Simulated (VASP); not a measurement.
# As (R-3m) in VASP: single point with PBEsol

Aim: the single point of As with PBEsol.

Program: VASP 6.6.1. These are calculated values, not measurements. Logs are shortened: lines on timing, memory, paths and dates and some standing lists are left out, and cuts for length are marked.

### 1 The cell of the first run

Symmetry: R-3m, No. 166, trigonal system. The conventional cell has a = 3.811 Å, b = 3.811 Å, c = 10.177 Å, α = 90.00°, β = 90.00°, γ = 120.00°. As (site symmetry 3m) has 6 As at 2.53 to 3.08 Å within 3.3 Å.

### 2 Single point, PBEsol

Contents of INCAR:

```
  ALGO = Normal
  EDIFF = 1E-6
  ENCUT = 510
  GGA = PS
  GGA_COMPAT = False
  ISIF = 2
  ISMEAR = 0
  LASPH = True
  LCHARG = True
  LELF = True
  LREAL = False
  LVHAR = True
  LWAVE = False
  NBANDS = 22
  NELM = 120
  PREC = Accurate
  SIGMA = 0.15
```

Contents of KPOINTS:

```
k-points
0
Gamma
  18 18 18
```

Contents of POSCAR:

```
As
1.0
    1.9055026503      1.1001424681      3.3921851600
   -1.9055026503      1.1001424681      3.3921851600
    0.0000000000     -2.2002849361      3.3921851600
As
2
Direct
    0.2275400000      0.2275400000      0.2275400000
    0.7724600000      0.7724600000      0.7724600000
```

Potentials or basis: VASP PAW PBE potentials, release 64 (As_d).

Run with:

```
$ cat potpaw_PBE.64/As_d/POTCAR > POTCAR
$ mpirun -np 1 vasp_std > vasp.out
```

OUTCAR:

```text
EDIFF = 1E-6
   ENCUT = 510
   GGA = PS
   ISIF = 2
   ISMEAR = 0
   LASPH = True
   LREAL = False
   NELM = 120
   PREC = Accurate

 ion  position               nearest neighbor table
   1  0.228  0.228  0.228-   2 2.53   2 2.53   2 2.53
   2  0.772  0.772  0.772-   1 2.53   1 2.53   1 2.53

  LATTYP: Found a trigonal (rhomboedric) cell.
 ALAT       =     4.0432875189
 COS(alpha) =     0.5557986648

  Lattice vectors:

 A1 = (   1.9055026503,   1.1001424681,   3.3921851600)
 A2 = (  -1.9055026503,   1.1001424681,   3.3921851600)
 A3 = (   0.0000000000,  -2.2002849361,   3.3921851600)

Analysis of symmetry for initial positions (statically):
=====================================================================
 Subroutine PRICEL returns:
 Original cell was already a primitive cell.

 Routine SETGRP: Setting up the symmetry group for a
 trigonal (rhombohedral) supercell.

 Subroutine GETGRP returns: Found 12 space group operations
 (whereof 12 operations were pure point group operations)
 out of a pool of 12 trial point group operations.

The static configuration has the point symmetry D_3d.

Analysis of symmetry for dynamics (positions and initial velocities):
=====================================================================
 Subroutine PRICEL returns:
 Original cell was already a primitive cell.

 Routine SETGRP: Setting up the symmetry group for a
 trigonal (rhombohedral) supercell.

 Subroutine GETGRP returns: Found 12 space group operations
 (whereof 12 operations were pure point group operations)
 out of a pool of 12 trial point group operations.

The dynamic configuration has the point symmetry D_3d.

 Subroutine INISYM returns: Found 12 space group operations
 (whereof 12 operations are pure point group operations),
 and found     1 'primitive' translations

----------------------------------------------------------------------------------------

                                     Primitive cell

  volume of cell :      42.6667

  direct lattice vectors                    reciprocal lattice vectors
     1.905502650  1.100142468  3.392185160     0.262397956  0.151495530  0.098265076
    -1.905502650  1.100142468  3.392185160    -0.262397956  0.151495530  0.098265076
     0.000000000 -2.200284936  3.392185160     0.000000000 -0.302991061  0.098265076

  length of vectors
     4.043287519  4.043287519  4.043287519     0.318527249  0.318527249  0.318527249

  position of ions in fractional coordinates (direct lattice)
     0.227540000  0.227540000  0.227540000
     0.772460000  0.772460000  0.772460000

  ion indices of the primitive-cell ions
   primitive index   ion index
                 1           1
                 2           2

----------------------------------------------------------------------------------------

 KPOINTS: k-points

Automatic generation of k-mesh.
 Grid dimensions read from file:
 generate k-points for:   18   18   18

 Generating k-lattice:

  Cartesian coordinates                     Fractional coordinates (reciprocal lattice)
     0.014577664  0.008416418  0.005459171     0.055555556  0.000000000  0.000000000
    -0.014577664  0.008416418  0.005459171     0.000000000  0.055555556  0.000000000
     0.000000000 -0.016832837  0.005459171    -0.000000000 -0.000000000  0.055555556

  Length of vectors
     0.017695958  0.017695958  0.017695958

  Shift w.r.t. Gamma in fractional coordinates (k-lattice)
     0.000000000  0.000000000  0.000000000

 Subroutine IBZKPT returns following result:
 ===========================================

 Found    580 irreducible k-points:

 Following reciprocal coordinates:
            Coordinates               Weight
  0.000000  0.000000  0.000000      1.000000
  0.055556 -0.000000 -0.000000      6.000000
  0.111111 -0.000000 -0.000000      6.000000
  0.166667  0.000000  0.000000      6.000000
  0.222222 -0.000000 -0.000000      6.000000
  0.277778  0.000000  0.000000      6.000000
[... 16 lines left out ...]
 -0.277778  0.055556  0.000000     12.000000
 -0.222222  0.055556  0.000000     12.000000
 [... further k-points ...]
   k-points           NKPTS =    580   k-points in BZ     NKDIM =    580   number of bands    NBANDS=     22
   number of dos      NEDOS =    301   number of ions     NIONS =      2
   total plane-waves  NPLWV =  27000
   dimension x,y,z NGX =    30 NGY =   30 NGZ =   30
   dimension x,y,z NGXF=    60 NGYF=   60 NGZF=   60
   ions per type =               2
   NGX,Y,Z   is equivalent  to a cutoff of  12.33, 12.33, 12.33 a.u.
   NGXF,Y,Z  is equivalent  to a cutoff of  24.67, 24.67, 24.67 a.u.
 SYSTEM =  unknown system
   PREC   = accura    normal or accurate (medium, high low for compatibility)
   ISTART =      0    job   : 0-new  1-cont  2-samecut
   ICHARG =      2    charge: 1-file 2-atom 10-const
   ISPIN  =      1    spin polarized calculation?
   LNONCOLLINEAR =      F non collinear calculations
   LSORBIT =      F    spin-orbit coupling
   LASPH  =      T    aspherical Exc in radial PAW
   ENCUT  =  510.0 eV  37.48 Ry    6.12 a.u.   7.45  7.45  7.45*2*pi/ulx,y,z
   NELM   =    120;   NELMIN=  2; NELMDL= -5     # of ELM steps
   EDIFF  = 0.1E-05   stopping-criterion for ELM
   LREAL  =      F    real-space projection
   EDIFFG = 0.1E-04   stopping-criterion for IOM
   NSW    =      0    number of steps for IOM
   IBRION =     -1    ionic relax: 0-MD 1-quasi-New 2-CG
   NFREE  =      0    steps in history (QN), initial steepest desc. (CG)
   ISIF   =      2    stress and relaxation
   ISYM   =      2    0-nonsym 1-usesym 2-fastsym
   POTIM  = 0.5000    time-step for ionic-motion
   TEBEG  =    0.0;   TEEND  =   0.0 temperature during run
   PSTRESS=    0.0 pullay stress
   NELECT =      30.0000    total number of electrons
   NUPDOWN=      -1.0000    fix difference up-down
   EMIN   =  10.00;   EMAX   =-10.00  energy-range for DOS
   EFERMI =   0.00;   METHOD = LEGACY
   ISMEAR =     0;   SIGMA  =   0.15  broadening in eV -4-tet -1-fermi 0-gaus
   EFERMI_NEDOS =   21; number of points for ismear=-14 and -15
   IALGO  =     38    algorithm
   IMIX   =      4    mixing-type and parameters
     AMIX     =   0.40;   BMIX     =  1.00
     AMIX_MAG =   1.60;   BMIX_MAG =  1.00
  volume/ion in A,a.u.               =      21.33       143.96
  Fermi-wavevector in a.u.,A,eV,Ry     =   1.455746  2.750960 28.833402  2.119195
  Thomas-Fermi vector in A             =   2.572744
   LORBIT       =      0    0 simple, 1 ext, 2 COOP (PROOUT), +10 PAW based schemes
   GGA     = PS    functional components
   LHFCALC =     F    Hartree Fock is set to
   AEXX    =    0.0000 exact exchange contribution
   IVDW    =     0    specifies the selected vdW correction
   LEPSILON=     F    determine dielectric tensor
   LRPA    =     F    only Hartree local field effects (RPA)
 non-spin polarized calculation
 Gauss-broadening in eV      SIGMA  =   0.15
  energy-cutoff  :      510.00
  volume of cell :       42.67
 maximum number of plane-waves:      1128
 NGX is ok and might be reduce to    30

 number of electron      29.9999997 magnetization

 Free energy of the ion-electron system (eV)
  ---------------------------------------------------
  ext. energy  EPLUGINS =         0.00000000
  ---------------------------------------------------
  free energy    TOTEN  =       -10.23751812 eV

  energy without entropy =      -10.23495451  energy(sigma->0) =      -10.23623631

 E-fermi :   3.6964     XC(G=0): -10.9114

 val. band max:        3.6944335145   @ k =   0.3333   0.1667   0.1667
 cond. band min:       3.7243639018   @ k =   0.5000   0.0556   0.0000
 fundamental gap:      0.0299303874
 Fermi energy:         3.6963556060

 k-point     1 :       0.0000    0.0000    0.0000
  band No.  band energies     occupation
      1     -32.4990      2.00000
      2     -32.4990      2.00000
      3     -32.4548      2.00000
      4     -32.4548      2.00000
      5     -32.4213      2.00000
      6     -32.3867      2.00000
[... 14 lines left out ...]
     21      10.8846      0.00000
     22      12.4077      0.00000

 k-point     2 :       0.0556   -0.0000   -0.0000
  band No.  band energies     occupation
      1     -32.4986      2.00000
      2     -32.4981      2.00000
      3     -32.4545      2.00000
      4     -32.4542      2.00000
      5     -32.4211      2.00000
      6     -32.3872      2.00000
[... 14 lines left out ...]
     21      10.6058      0.00000
     22      12.7199      0.00000

 k-point     3 :       0.1111   -0.0000   -0.0000
  band No.  band energies     occupation
      1     -32.4975      2.00000
      2     -32.4956      2.00000
      3     -32.4534      2.00000
      4     -32.4522      2.00000
      5     -32.4204      2.00000
      6     -32.3885      2.00000
[... 14 lines left out ...]
     21      10.3019      0.00000
     22      13.3914      0.00000

 k-point     4 :       0.1667    0.0000    0.0000
  band No.  band energies     occupation
      1     -32.4958      2.00000
      2     -32.4914      2.00000
      3     -32.4517      2.00000
      4     -32.4490      2.00000
      5     -32.4193      2.00000
      6     -32.3906      2.00000
[... 14 lines left out ...]
     21      10.3941      0.00000
     22      14.3301      0.00000

 k-point     5 :       0.2222   -0.0000   -0.0000
  band No.  band energies     occupation
      1     -32.4936      2.00000
      2     -32.4859      2.00000
      3     -32.4495      2.00000
      4     -32.4448      2.00000
      5     -32.4179      2.00000
      6     -32.3935      2.00000
[... 417 lines left out ...]
 k-point    22 :      -0.3333    0.0556   -0.0000
  band No.  band energies     occupation
      1     -32.4890      2.00000
      2     -32.4668      2.00000
      3     -32.4427      2.00000
      4     -32.4319      2.00000
      5     -32.4139      2.00000
      6     -32.4054      2.00000
[... 14 lines left out ...]
     21      13.4492      0.00000
     22      16.0960      0.00000

 k-point    23 :      -0.2778    0.0556    0.0000
  band No.  band energies     occupation
      1     -32.4914      2.00000
      2     -32.4740      2.00000
      3     -32.4457      2.00000
      4     -32.4373      2.00000
      5     -32.4151      2.00000
      6     -32.4006      2.00000
[... 14 lines left out ...]
     21      12.4373      0.00000
     22      15.8845      0.00000

 k-point    24 :      -0.2222    0.0556    0.0000
  band No.  band energies     occupation
      1     -32.4939      2.00000
      2     -32.4811      2.00000
      3     -32.4484      2.00000
      4     -32.4423      2.00000
      5     -32.4168      2.00000
      6     -32.3964      2.00000
[... 14 lines left out ...]
     21      11.5706      0.00000
     22      14.9283      0.00000

 [... further k-points ...]

------------------------ aborting loop because EDIFF is reached ----------------------------------------

  FORCE on cell =-STRESS in cart. coord.  units (eV):
  Direction    XX          YY          ZZ          XY          YZ          ZX
  --------------------------------------------------------------------------------------
  -------------------------------------------------------------------------------------
  Total       -0.1900575     -0.1900575      0.1571998      0.0000000      0.0000000      0.0000000
  in kB       -7.1368443     -7.1368443      5.9030059      0.0000000      0.0000000      0.0000000
  external PRESSURE =      -2.7902275 kB  Pullay stress =       0.0000000 kB

 VOLUME and BASIS-vectors are now :
 -----------------------------------------------------------------------------
  energy-cutoff  :      510.00
  volume of cell :       42.67
      direct lattice vectors                 reciprocal lattice vectors
     1.905502650  1.100142468  3.392185160     0.262397956  0.151495530  0.098265076
    -1.905502650  1.100142468  3.392185160    -0.262397956  0.151495530  0.098265076
     0.000000000 -2.200284936  3.392185160     0.000000000 -0.302991061  0.098265076

 POSITION                                       TOTAL-FORCE (eV/Angst)
 -----------------------------------------------------------------------------------
      0.00000      0.00000      2.31557         0.000000      0.000000      0.271001
      0.00000      0.00000      7.86098         0.000000     -0.000000     -0.271001
 -----------------------------------------------------------------------------------
    total drift:                               -0.000000      0.000000     -0.000000

  FREE ENERGIE OF THE ION-ELECTRON SYSTEM (eV)
  ---------------------------------------------------
  free  energy   TOTEN  =       -10.2375181193 eV

  energy  without entropy=      -10.2349545064  energy(sigma->0) =      -10.23623631
```

Run time: 7.3 min. Hardware: 1 thread of Intel Xeon Platinum 8259CL at 2.50GHz (Skylake/Cascade Lake), shared host; peak memory 0.49 GiB.

Results:

| Item | Value |
| --- | --- |
| Free energy | -10.2375 eV |
| Pressure | -0.3 GPa |
| Largest force | 0.271 eV/Å |
| Band gap on the k mesh | zero (bands 15 and 16 overlap by 0.27 eV) |

Forces on the atoms (eV/Å):
```
As   0.000  0.000  0.271
As   0.000  0.000 -0.271
```

Caveat: the PAW data sets were made with another functional, which shifts forces and pressure a little.

The gap in the log of VASP goes by the Fermi energy; the results here count the filled bands.